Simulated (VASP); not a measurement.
## LaTe: electric field gradients with LDA

Crystal: LaTe.

```
La Te
1.0
     0.00000    3.21100    3.21100
     3.21100    0.00000    3.21100
     3.21100    3.21100    0.00000
La Te
1 1
Cartesian
  0.0000 0.0000 0.0000
  3.2110 3.2110 3.2110
```

```yaml
Program: VASP 6.6.1
Task: electric field gradients
Functional: LDA
Potentials_or_basis: VASP PAW LDA potentials, release 64 (La, Te)
Cutoff: 520 eV
k_mesh: 10 × 10 × 10
Occupations: fermi-dirac, width 0.08 eV
Spin: no spin polarisation
Dipole_correction: no
Further_INCAR_settings: ALGO = Normal; EDIFF = 1e-08; NBANDS = 16
```

* Pressure: -2.1 GPa
* Band gap on the k mesh: zero (an odd number of electrons rules out a gap without spin polarisation)
* Largest electric field gradient by atom: under 0.05 V/Å² on every atom

Levels at points of the mesh, in eV from the Fermi level:
```tsv
k point	band 6	band 7	band 8	band 9	band 10	band 11
(0.00, 0.00, 0.00)	-2.28	-2.28	-2.28	-0.02	-0.02	-0.02
(0.50, 0.00, 0.00)	-5.24	-3.88	-3.88	0.75	1.08	1.08
(0.50, 0.50, 0.00)	-3.60	-2.68	-2.68	-1.61	1.17	1.18
```

Run time: 41 s on 1 thread of Intel Xeon 8481C (shared host), peak memory 0.22 GiB.

Caveat: spin-orbit coupling is left out, which moves the levels of the heavy elements; an odd number of electrons without spin polarisation forces a metal; a magnetic or distorted state may lie lower.
